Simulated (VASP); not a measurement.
Input of a VASP 6.6.1 run:

INCAR

```
SYSTEM = CdS
PREC = Accurate
ENCUT = 500
EDIFF = 1E-6
ISMEAR = 0
SIGMA = 0.1
LREAL = .FALSE.
LASPH = .TRUE.
NELM = 120
ALGO = Normal
ISIF = 2
LWAVE = .FALSE.
LCHARG = .FALSE.
NBANDS = 26
GGA_COMPAT = .FALSE.
```

KPOINTS

```
Automatic mesh
0
G
  6 6 4
  0 0 0
```

The input POSCAR:

```
CdS
1.0
    4.1300000000      0.0000000000      0.0000000000
   -2.0650000000      3.5766849000      0.0000000000
    0.0000000000      0.0000000000      6.7300000000
Cd S
2 2
Direct
    0.3333333000      0.6666667000      0.0000000000
    0.6666667000      0.3333333000      0.5000000000
    0.3333333000      0.6666667000      0.3770000000
    0.6666667000      0.3333333000      0.8770000000
```

Potentials or basis: VASP PAW LDA potentials, release 64 (Cd, S).

The run is started by

```sh
$ cat potpaw_LDA.64/Cd/POTCAR potpaw_LDA.64/S/POTCAR > POTCAR
$ mpirun -np 1 vasp_std > vasp.out
```

(1) What does it give for the pressure?

(2) Predict the band gap on the k mesh.

(3) Predict the largest force.

## Answers

(1) -2.1 GPa.

(2) 0.96 eV.

(3) 0.027 eV/Å.

The LDA single point behind this (4 atoms in its input) took 78 s (wall time) on one MPI rank of Intel Xeon 8481C. The host was shared, so the time is rough.
